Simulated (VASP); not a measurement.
Be16H (a cell with a defect), 17 atoms in the cell. The cell holds a defect, 17 atoms: a = 4.580 Å, b = 3.966 Å, c = 7.177 Å, α = 90.00°, β = 90.00°, γ = 90.00°. 

| Property | Result |
| --- | --- |
| Program | VASP 6.6.1 |
| Task | single point |
| Functional | PBE |
| Potentials or basis | VASP PAW PBE potentials, release 64 (Be, H) |
| Cutoff | 520 eV |
| k mesh | 4 × 4 × 3 |
| Occupations | fermi-dirac, width 0.1 eV |
| Spin | no spin polarisation |
| Dipole correction | no |
| Further INCAR settings | LREAL = Auto; ALGO = Normal; EDIFF = 1e-06; NBANDS = 30 |

Potentials or basis: VASP PAW PBE potentials, release 64 (Be, H).

Launch:

```bash
$ cat potpaw_PBE.64/Be/POTCAR potpaw_PBE.64/H/POTCAR > POTCAR
$ mpirun -np 1 vasp_std > vasp.out
```

Hardware: 1 thread of Intel Xeon 8481C, on a shared host.

Q: How long does it take, and how much memory?

A: Run time: 2.6 min on 1 thread of Intel Xeon 8481C, with other jobs on the host, peak memory 0.26 GiB. Counts: scf iterations 13, k points 26.
